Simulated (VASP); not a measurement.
Runs of VASP 6.6.1 on Pd. The structure is that of space group P4/mmm (No. 123), or close to it. The cells are those of the table. 

| task | level | cell | k mesh | cutoff (eV) | gap on the mesh (eV) | relaxed volume (Å³/atom) |
| --- | --- | --- | --- | --- | --- | --- |
| electric field gradients | PBE | a = 2.540, b = 2.540, c = 16.000 Å, 1 atom | 14 × 14 × 1 | 400 | none | - |
| relaxation of cell and atoms | PBE | relaxed from a = 2.780, b = 2.780, c = 22.000 Å, 1 atom | 12 × 12 × 1 | 500 | none | (a) |
| single point | RPBE | a = 2.540, b = 2.540, c = 16.000 Å, 1 atom | 18 × 18 × 1 | 400 | none | - |
| relaxation of cell and atoms | PBE | relaxed from a = 2.540, b = 2.540, c = 23.800 Å, 1 atom | 14 × 14 × 1 | 500 | none | 153.03 |

Alike in all rows: potentials or basis VASP PAW PBE potentials, release 64 (Pd); no spin polarisation; smearing fermi-dirac 0.05 eV.

Question: Estimate the missing entries.

Answer: (a) 141.50.

Caveats: the volume moved by over 15 % at a fixed basis, so the end points are rough (at least some runs); the PAW data sets were made with another functional, which shifts forces and pressure a little (at least some runs).

A k mesh can miss the band edges, and the runs leave out spin-orbit coupling on Pd.

A gap of «none» marks levels without a gap at the run's occupations.

Cost: 4 timed runs behind this needed 41 s to 3.1 min of wall time each, on one MPI rank of Intel Xeon 8481C. For example: RPBE single point, 41 s; PBE cell relaxation (2 runs), 1.7 to 3.1 min each. Launch command: `mpirun -np 1 vasp_std > vasp.out`. Each time covers all that its run computed. The hosts were shared with other jobs, which can slow a run.
